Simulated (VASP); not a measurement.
Wanted: the native input for a VASP 6.6.1 run.

```
Task                   : single point
Functional             : PBE
Potentials or basis    : VASP PAW PBE potentials, release 64 (Na_pv)
Cutoff                 : 500 eV
k mesh                 : 6 × 2 × 5, shifted
Occupations            : gaussian, width 0.1 eV
Spin                   : collinear spin
Starting moments       : [4.33] μB
Fixed moment           : 5 μB
Dipole correction      : no
Further INCAR settings : ALGO = Normal; EDIFF = 1e-06; NBANDS = 14; ISYM = 0
```

The structure of Na lies in POSCAR:

```
Na
1.0
   -2.1040267987      2.1040267987      2.1040267987
    2.1040267987     -2.1040267987      2.1040267987
    2.1040267987      2.1040267987     -2.1040267987
Na
1
Direct
    0.0000000000      0.0000000000      0.0000000000
```

The input as run:

INCAR

```
ALGO = Normal ; EDIFF = 1E-6
ENCUT = 500 ; GGA = PE
GGA_COMPAT = False ; ISIF = 2
ISMEAR = 0 ; ISPIN = 2
ISYM = 0 ; LASPH = True
LCHARG = True ; LELF = True
LORBIT = 11 ; LREAL = False
LVHAR = True ; LWAVE = False
MAGMOM = 4.33 ; NBANDS = 14
NELM = 200 ; NUPDOWN = 5.0
PREC = Accurate ; SIGMA = 0.1
```

KPOINTS

```
Automatic mesh
0
Gamma
  6 2 5
  0 0 0.5
```

Potentials or basis: VASP PAW PBE potentials, release 64 (Na_pv).

The run is started by

```bash
$ cat potpaw_PBE.64/Na_pv/POTCAR > POTCAR
$ mpirun -np 1 vasp_std > vasp.out
```

It gave:

```yaml
Pressure: 3.2 GPa
Net_moment: 5.00 μB per cell
Site_moments: Na +3.79 μB
Valence_electrons_inside_the_program's_atomic_spheres: Na 5.77
```

Caveat: the k points lie up to 0.86 Å⁻¹ apart, too coarse for converged energies, forces and pressures; the total moment is fixed, so each spin has its own Fermi level and the state may be an excited one.

It took 2.5 min on 1 thread of Intel Xeon 8481C, on a shared host, peak memory 0.17 GiB.
